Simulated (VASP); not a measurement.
Runs of VASP 6.6.1 on Si. The structure is that of space group I4_1/amd (No. 141), or close to it. The cells are those of the table. 

| cell | gap on the mesh (eV) | pressure (GPa) |
| --- | --- | --- |
| a = 4.071, b = 4.071, c = 4.147 Å, angles 59.4, 59.4, 61.2°, 2 atoms | 0.66 | (a) |
| a = 3.997, b = 3.997, c = 3.840 Å, angles 61.3, 61.3, 57.4°, 2 atoms | 0.47 | -6.1 |
| a = 3.918, b = 3.918, c = 3.994 Å, angles 59.4, 59.4, 61.3°, 2 atoms | (b) | -6.2 |
| a = 3.853, b = 3.853, c = 4.147 Å, angles 57.4, 57.4, 65.1°, 2 atoms | none | -6.2 |
| a = 3.690, b = 3.690, c = 3.533 Å, angles 61.4, 61.4, 57.2°, 2 atoms | none | 23.3 |

Alike in all rows: task single point; level r2SCAN; potentials or basis VASP PAW PBE potentials, release 64 (Si); no spin polarisation; k mesh 10 × 10 × 10; cutoff (eV) 550; smearing gaussian 0.05 eV.

Fill in the values left out.

(a) -12.2; (b) 0.48.

Caveats: the PAW data sets were made with another functional, which shifts forces and pressure a little; the cell stands under tension (at least some runs); semilocal functionals underestimate gaps, and a narrow one can read as zero (at least some runs); the stress differs along the axes, from -12 to -3 GPa (at least some runs); the stress differs along the axes, from -10 to 2 GPa (at least some runs); the stress differs along the axes, from 17 to 27 GPa (at least some runs).

A k mesh can miss the band edges.

A gap of «none» marks levels without a gap at the run's occupations.

Time and hardware: 5 timed runs behind this (r2SCAN single point; inputs of 2 atoms) needed 58 s to 2.1 min of wall time each (median 80 s), on one MPI rank of Intel Xeon 8481C. Launch command: `mpirun -np 1 vasp_std > vasp.out`. The hosts were shared, so the times are rough.
